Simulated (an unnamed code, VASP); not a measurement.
# Two plane-wave programs on Na

INCAR

```
PREC = Accurate ; ENCUT = 520
EDIFF = 1E-7 ; ISMEAR = -1
SIGMA = 0.1 ; LREAL = F
LASPH = T ; NELM = 60
ALGO = Normal ; ISIF = 2
LWAVE = F ; LCHARG = F
GGA = CA ; NBANDS = 10
```

KPOINTS

```
regular mesh
0
Gamma
  12 12 12
```

Contents of POSCAR:

```
Na
1.0
    0.0000000000      2.6248820296      2.6248820296
    2.6248820296      0.0000000000      2.6248820296
    2.6248820296      2.6248820296      0.0000000000
Na
1
Direct
    0.0000000000      0.0000000000      0.0000000000
```

Input for the unnamed code:

```yaml
crystal:
  lattice:
    - [0.0, 2.6248820296, 2.6248820296]
    - [2.6248820296, 0.0, 2.6248820296]
    - [2.6248820296, 2.6248820296, 0.0]
  atoms:
    - { symbol: Na, position: [0.0, 0.0, 0.0] }
hamiltonian:
  xc: lda
  pseudopotentials:
    kind: paw
    paw:
      Na: "pseudopotentials/Na.paw"
basis:
  ecutwfc: 420
  fft_grid_basis: typed
kpoints:
  mp_grid: { grid: [12, 12, 12], shift: [0, 0, 0] }
magnetization:
  spin_polarized: false
scf:
  occupations: { method: fermi_dirac, width: 0.1 }
  lower_state_search: "off"
output:
  stress: true
```

Alike in both runs: task single point; functional LDA; k mesh 12 × 12 × 12; occupations fermi-dirac, width 0.1 eV; no spin polarisation.

|  | VASP | unnamed code |
| --- | --- | --- |
| version | VASP 6.6.1 | unnamed code |
| potentials or method | VASP PAW LDA potentials, release 64 (Na_pv), cutoff 520 eV | plane waves (420 eV) with PAW, scalar-relativistic |
| valence electrons in the cell | 7 | 9 |

|  | VASP | unnamed code | unnamed code less VASP |
| --- | --- | --- | --- |
| pressure (GPa) | -0.6 | -0.6 | +0.02 |

LDA's correlation is that of Perdew and Zunger in VASP and of Perdew and Wang (1992) in the unnamed code. VASP's potentials hold 7 valence electrons a cell and the unnamed code's 9, so a difference there can come from the potentials and not from the codes.
